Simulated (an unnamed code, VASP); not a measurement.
## Si2Mo: VASP beside the unnamed code

Contents of INCAR:

```
PREC = Accurate ; ENCUT = 520
EDIFF = 1E-6 ; ISMEAR = 0
SIGMA = 0.15 ; LREAL = F
LASPH = T ; NELM = 80
ALGO = Normal ; ISIF = 2
LWAVE = F ; LCHARG = T
GGA = PS ; LELF = T
LVHAR = T ; NBANDS = 18
```

File KPOINTS:

```
regular mesh
0
Gamma
  18 18 18
```

File POSCAR:

```
Si2Mo
1.0
   -1.5951226549      1.5951226549      3.9109090651
    1.5951226549     -1.5951226549      3.9109090651
    1.5951226549      1.5951226549     -3.9109090651
Si Mo
2 1
Direct
    0.3350567058      0.2872547391     -0.0478019667
    0.6649432942      0.6886091859      0.0236658917
    0.0000000000      0.0070647386      0.0070647386
```

Input for the unnamed code:

```yaml
crystal:
  lattice:
    - [-1.5951226549, 1.5951226549, 3.9109090651]
    - [1.5951226549, -1.5951226549, 3.9109090651]
    - [1.5951226549, 1.5951226549, -3.9109090651]
  atoms:
    - { symbol: Si, position: [0.3350567058, 0.2872547391, -0.0478019667] }
    - { symbol: Si, position: [0.6649432942, 0.6886091859, 0.0236658917] }
    - { symbol: Mo, position: [0.0, 0.0070647386, 0.0070647386] }
basis:
  ecutwfc: 420
kpoints:
  mp_grid: { grid: [18, 18, 18] }
hamiltonian:
  xc: pbesol
  pseudopotentials: { kind: paw, paw: { folder: soft_1 } }
scf:
  occupations: { method: gaussian, width: 0.15 }
output:
  forces: true
  stress: true
  eigenvalues: true
```

Change from the starting cell: mode 4 frozen in at -0.038 Å and mode 7 at -0.114 Å (largest displacements).

Alike in both runs: task single point; functional PBEsol; k mesh 18 × 18 × 18; occupations gaussian, width 0.15 eV; no spin polarisation.

```csv
,VASP,unnamed code
version,VASP 6.6.1,unnamed code
potentials or method,"VASP PAW PBE potentials, release 64 (Si, Mo_sv)","scalar-relativistic, plane waves, PAW"
plane-wave cutoff (eV),520,420
valence electrons in the cell,22,22
```

```csv
,VASP,unnamed code,unnamed code less VASP
gap on the k mesh at the Fermi level (eV),none,none,-
pressure (GPa),2.4,2.0,-0.35
"traceless stress, the component that is largest in VASP (GPa)",-1.49,-1.46,+0.032
rms of the force components (eV/Å),0.677,0.673,-0.0032
```

VASP's potentials were made for PBE, not for PBEsol, and the unnamed code warns of the same on its side. Atom by atom the forces differ by 0.004 eV/Å (rms over components). A gap of «none» marks a metal or a gap that the smearing closes. With one functional, cell and mesh, what is left measures potentials, basis and numerics.

How long it took:

- unnamed code: 45 s of wall time on 2 threads of an Arm Neoverse V1, started by `dft run input.yaml --threads 2 --pin off --max-ram 4096MiB --backend cpu --events-out ev --progress --plain --runs-dir out`.

Each run was timed once on a host shared with other jobs, which can slow it. A time includes anything else that the run computed. The unnamed code was a development build. These times show the scale of the cost.
